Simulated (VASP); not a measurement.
## BeH2: single point with PBE

Crystal: BeH2.

```
Be H
1.0
     4.50952    0.00000    0.00000
     0.00000    6.33316    0.00000
     0.00000    0.00000    7.01085
Be H
6 12
Direct
  0.75000 0.28553 0.10027
  0.25000 0.71447 0.89973
  0.25000 0.28553 0.89973
  0.75000 0.71447 0.10027
  0.25000 0.00000 0.61960
  0.75000 0.00000 0.38040
  0.00000 0.20744 0.00000
  0.50000 0.20744 0.00000
  0.75000 0.50000 0.15555
  0.75000 0.19823 0.28659
  0.25000 0.50000 0.84445
  0.50000 0.79256 0.00000
  0.00000 0.79256 0.00000
  0.25000 0.80177 0.71341
  0.25000 0.19823 0.71341
  0.75000 0.80177 0.28659
  0.50000 0.00000 0.50000
  0.00000 0.00000 0.50000
```

The cell was built from a structure type or drawn by symmetry, and may not be a known phase.

```json
{
 "Program": "VASP 6.6.1",
 "Task": "single point",
 "Functional": "PBE",
 "Potentials or basis": "VASP PAW PBE potentials, release 64 (Be, H)",
 "Cutoff": "520 eV",
 "k mesh": "4 × 4 × 4",
 "Occupations": "gaussian, width 0.1 eV",
 "Spin": "no spin polarisation"
}
```

* Pressure: 0.0 GPa
* Largest force: 0.009 eV/Å
* Band gap on the k mesh: 5.81 eV (least direct gap 5.89 eV)

Forces on the atoms (eV/Å):
```
Be   0.000  0.004 -0.008
Be   0.000 -0.004  0.008
Be   0.000  0.004  0.008
Be   0.000 -0.004 -0.008
Be   0.000  0.000 -0.002
Be   0.000  0.000  0.002
H    0.000 -0.006  0.000
H    0.000 -0.006  0.000
H    0.000  0.000 -0.001
H    0.000 -0.001  0.004
H    0.000  0.000  0.001
H    0.000  0.006  0.000
H    0.000  0.006  0.000
H    0.000  0.001 -0.004
H    0.000 -0.001 -0.004
H    0.000  0.001  0.004
H    0.000  0.000  0.000
H    0.000  0.000  0.000
```

Levels at points of the mesh, in eV from the valence-band top:
```tsv
k point	band 8	band 9	band 10	band 11	band 12	band 13	band 14	band 15	band 16	band 17
(0.00, 0.00, 0.00)	-0.86	-0.79	-0.19	-0.16	-0.11	6.03	6.95	7.20	7.53	8.08
(0.50, 0.00, 0.00)	-1.37	-0.69	-0.69	-0.57	-0.57	6.56	6.56	7.40	7.40	7.67
(0.00, 0.50, 0.00)	-0.73	-0.55	-0.06	-0.02	0.00	6.02	6.74	6.82	7.03	7.30
(0.50, 0.50, 0.00)	-1.09	-0.61	-0.61	-0.41	-0.41	6.36	6.36	7.01	7.01	8.03
(0.00, 0.00, 0.50)	-0.95	-0.45	-0.21	-0.16	-0.08	5.81	7.19	7.34	7.77	8.13
(0.50, 0.00, 0.50)	-1.31	-0.73	-0.73	-0.42	-0.42	6.17	6.17	8.10	8.10	8.54
(0.00, 0.50, 0.50)	-0.63	-0.61	-0.55	-0.24	-0.20	6.01	6.62	6.73	7.34	7.73
(0.50, 0.50, 0.50)	-1.13	-0.40	-0.40	-0.31	-0.31	7.04	7.04	7.04	7.04	7.10
```

Run time: 5.3 min on 1 thread of Oxide Virtual Turin-like Processor (shared host), peak memory 0.29 GiB.

A k mesh can miss the band edges.
